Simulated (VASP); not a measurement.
Write the native input for VASP 6.6.1 that does the following.

```yaml
Task: single point
Functional: PBE
Potentials_or_basis: VASP PAW PBE potentials, release 64 (Sn_d, O, Mg)
Cutoff: 520 eV
k_mesh: 1 × 1 × 1, shifted
Occupations: fermi-dirac, width 0.01 eV
Spin: no spin polarisation
Dipole_correction: no
Further_INCAR_settings: ALGO = Normal; EDIFF = 1e-06; NBANDS = 112
```

The structure of MgSn7O15 (a cell with a defect) lies in POSCAR:

```
MgSn7O15
1.0
    4.8274600300      4.8274600300      0.0000000000
   -4.8274600300      4.8274600300      0.0000000000
    0.0000000000      0.0000000000      6.4759066800
Sn O Mg
7 15 1
Direct
   -0.0350383015      0.4937712555      0.2332396180
    0.5167962002      0.0037705128      0.2507475911
    0.0012103673      0.0005485286      0.0004624835
    0.5048782351      0.5026124473     -0.0000362884
    0.0456770224      0.4943019694      0.7749935643
    0.4913951613      0.0035033951      0.7513766397
    0.0038099746     -0.0105379433      0.5010637368
   -0.0174572134      0.8013526732      0.2447677334
    0.5405109486      0.3145157061      0.2568207175
   -0.0152998677      0.1920729523      0.2544077735
    0.5276641307      0.6945349064      0.2520689504
    0.3058049141      0.0084692571      0.0125502117
    0.8106624344      0.4974977493     -0.0311031350
    0.1988064104      0.4904734550      0.0349421342
    0.6979131840      0.0046598004     -0.0102240510
    0.0151013161      0.8012828643      0.7573239150
    0.4761846780      0.3131424166      0.7455454871
    0.0102025702      0.1936762799      0.7478395288
    0.4752153277      0.6945913543      0.7498747650
    0.3066266713      0.0042668401      0.4900337755
    0.1135052381      0.5189186414      0.4886097278
    0.6999016002     -0.0062167268      0.5118600628
    0.4670870367      0.5071741630      0.4960485317
```

One way to write it, as run:

INCAR

```
PREC = Accurate
ENCUT = 520
EDIFF = 1E-6
ISMEAR = -1
SIGMA = 0.01
LREAL = F
LASPH = T
NELM = 120
ALGO = Normal
ISIF = 2
LWAVE = F
LCHARG = F
GGA = PE
NBANDS = 112
GGA_COMPAT = F
```

KPOINTS

```
Automatic mesh
0
Gamma
  1 1 1
  0.25 0.25 0.25
```

Potentials or basis: VASP PAW PBE potentials, release 64 (Sn_d, O, Mg).

Command:

```bash
$ cat potpaw_PBE.64/Sn_d/POTCAR potpaw_PBE.64/O/POTCAR potpaw_PBE.64/Mg/POTCAR > POTCAR
$ mpirun -np 1 vasp_std > vasp.out
```

It gave:

```
Pressure               : 0.1 GPa
Largest force          : 1.182 eV/Å
Band gap on the k mesh : 2.08 eV
```

Caveat: spin-orbit coupling is left out, which moves the levels of the heavy elements.

Run time: 4 min on 1 thread of Intel Xeon 8259CL (shared host), peak memory 0.4 GiB.
